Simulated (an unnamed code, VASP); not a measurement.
**AlN in VASP and in the unnamed code**

INCAR

```
PREC = Accurate
ENCUT = 600
EDIFF = 1E-6
ISMEAR = 0
SIGMA = 0.01
LREAL = False
LASPH = True
NELM = 120
ALGO = Normal
ISIF = 2
LWAVE = False
LCHARG = False
GGA = B5
ALDAX = 1.0
AGGAX = 1.0
AGGAC = 1.0
ALDAC = 0.0
NBANDS = 16
GGA_COMPAT = False
```

File KPOINTS:

```
Automatic mesh
0
Gamma
  12 12 4
```

File POSCAR:

```
AlN
1.0
    3.1130000000      0.0000000000      0.0000000000
   -1.5565000000      2.6959370820      0.0000000000
    0.0000000000      0.0000000000      4.9810000000
Al N
2 2
Direct
    0.3333333333      0.6666666667      0.0000000000
    0.6666666667      0.3333333333      0.5000000000
    0.3333333333      0.6666666667      0.3800000000
    0.6666666667      0.3333333333      0.8800000000
```

Input for the unnamed code:

```yaml
crystal:
  lattice:
    a: 3.113
    b: 3.113
    c: 4.981
    alpha: 90.0
    beta: 90.0
    gamma: 120.0
  space_group: 186
  atoms:
    - { symbol: Al, position: [0.3333333333333333, 0.6666666666666666, 0.0] }
    - { symbol: "N", position: [0.3333333333333333, 0.6666666666666666, 0.38] }
kpoints:
  mp_grid:
    grid: [12, 12, 4]
hamiltonian:
  xc: blyp
  pseudopotentials:
    kind: paw
scf:
  occupations:
    method: fixed
output:
  forces: true
  stress: true
```

Alike in both runs: task single point; functional BLYP; k mesh 12 × 12 × 4; no spin polarisation.

```csv
,VASP,unnamed code
version,VASP 6.6.1,unnamed code
potentials or method,"VASP PAW PBE potentials, release 64 (Al, N), cutoff 600 eV","plane waves, PAW"
occupations,"gaussian, width 0.01 eV",fixed
valence electrons in the cell,16,16
```

|  | VASP | unnamed code | unnamed code less VASP |
| --- | --- | --- | --- |
| pressure (GPa) | 6.9 | 6.6 | -0.31 |
| traceless stress, the component that is largest in VASP (GPa) | 1.43 | 1.39 | -0.031 |
| rms of the force components (eV/Å) | 0.066 | 0.065 | -0.0011 |

VASP's potentials were made for PBE, not for BLYP. Atom by atom the forces differ by 0.001 eV/Å (rms over components).
